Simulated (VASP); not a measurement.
Wanted: the native input for a VASP 6.6.1 run.

```
Task                   : single point
Functional             : PBE
Potentials or basis    : VASP PAW PBE potentials, release 64 (Bi_d)
Cutoff                 : 520 eV
k mesh                 : 9 × 9 × 1
Occupations            : gaussian, width 0.02 eV
Spin                   : no spin polarisation
Dipole correction      : yes
Further INCAR settings : ALGO = Normal; EDIFF = 1e-06; NBANDS = 22
```

The structure of Bi lies in POSCAR:

```
Bi
1.0
    4.4890000000      0.0000000000      0.0000000000
   -2.2445000000      3.8875880376      0.0000000000
    0.0000000000      0.0000000000     28.0000000000
Bi
2
Direct
    0.3333333333      0.6666666667      0.5330178571
    0.6666666667      0.3333333333      0.4669821429
```

These files were run (other wordings do the same):

INCAR

```
PREC     = Accurate       # precision mode
ENCUT    = 520            # plane-wave cutoff, eV
EDIFF    = 1E-6           # SCF threshold, eV
ISMEAR   = 0              # smearing method
SIGMA    = 0.02           # smearing width, eV
LREAL    = False          # projectors in reciprocal space
LASPH    = True           # aspherical terms in the spheres
NELM     = 100            # most SCF steps
ALGO     = Normal         # electronic algorithm
ISIF     = 2              # what is computed and relaxed
LWAVE    = False          # write WAVECAR
LCHARG   = True           # write CHGCAR
LDIPOL   = True         
IDIPOL   = 3            
DIPOL    = 0.5 0.5 0.500
GGA      = PE             # functional
LELF     = True           # ELF
LVHAR    = True         
LVACPOTAV= True         
NBANDS   = 22             # bands
```

KPOINTS

```
regular mesh
0
Gamma
  9 9 1
```

Potentials or basis: VASP PAW PBE potentials, release 64 (Bi_d).

Launch:

```bash
$ cat potpaw_PBE.64/Bi_d/POTCAR > POTCAR
$ mpirun -np 1 vasp_std > vasp.out
```

It gave:

```yaml
Largest_force: 1.122 eV/Å
```

Run time: 3 min on 1 thread of Intel(R) Xeon(R) Platinum 8488C (Sapphire Rapids) (shared host), peak memory 0.58 GiB.
